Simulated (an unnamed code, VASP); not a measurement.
One calculation of V, two programs

POSCAR

```
V
1.0
   -1.4705479121      1.4705479121      1.4705479121
    1.4705479121     -1.4705479121      1.4705479121
    1.4705479121      1.4705479121     -1.4705479121
V
1
Direct
    0.0000000000      0.0000000000      0.0000000000
```

File INCAR.step1:

```
SYSTEM = V
  PREC = Accurate
  ENCUT = 550
  ISMEAR = -1
  SIGMA = 0.05
  LREAL = .False.
  LASPH = .True.
  NELM = 200
  ISPIN = 2
  MAGMOM = 1
  LMAXMIX = 4
  NBANDS = 16
  GGA = PE
  ALGO = Normal
  EDIFF = 1E-5
  LWAVE = .True.
  LCHARG = .False.
  GGA_COMPAT = .False.
```

Contents of INCAR.step2:

```
SYSTEM = V
  PREC = Accurate
  ENCUT = 550
  EDIFF = 1E-6
  ISMEAR = -1
  SIGMA = 0.05
  LREAL = .False.
  LASPH = .True.
  NELM = 200
  ALGO = Normal
  ISIF = 2
  LWAVE = .False.
  LCHARG = .True.
  ISPIN = 2
  MAGMOM = 1
  LORBIT = 11
  LMAXMIX = 4
  METAGGA = R2SCAN
  LMIXTAU = .True.
  LELF = .True.
  LVHAR = .True.
  NBANDS = 16
  ISTART = 1
  GGA_COMPAT = .False.
```

File KPOINTS:

```
Automatic mesh
0
Gamma
  24 24 24
  0 0 0
```

Input for the unnamed code:

```yaml
crystal:
  lattice:
    - [-1.47054796, 1.47054796, 1.47054796]
    - [1.47054796, -1.47054796, 1.47054796]
    - [1.47054796, 1.47054796, -1.47054796]
  atoms:
    - { symbol: V, position: [0.0, 0.0, 0.0], spin: 1.0 }
hamiltonian:
  xc: r2scan
  pseudopotentials:
    kind: paw
    paw:
      V: "pseudopotentials/V.paw"
basis:
  ecutwfc: 500
  fft_grid_basis: typed
kpoints:
  mp_grid: { grid: [24, 24, 24], shift: [0, 0, 0] }
magnetization:
  spin_polarized: true
scf:
  occupations: { method: fermi_dirac, width: 0.05 }
output:
  stress: true
```

Alike in both runs: task single point; functional r2SCAN; k mesh 24 × 24 × 24; occupations fermi-dirac, width 0.05 eV; collinear spin.

```csv
,VASP,unnamed code
version,VASP 6.6.1,unnamed code
potentials or method,"VASP PAW PBE potentials, release 64 (V_sv)","plane waves (500 eV) with PAW, scalar-relativistic"
plane-wave cutoff (eV),550,500
valence electrons in the cell,13,13
```

```tsv
	VASP	unnamed code	unnamed code less VASP
pressure (GPa)	9.6	8.7	-0.86
net moment per atom (μB)	0.00	0.00	0.000
```

VASP's potentials were made for PBE, not for r2SCAN. With one functional, cell and mesh, what is left measures potentials, basis and numerics. The unnamed code's warnings: seeded moment not kept, stability check not made.
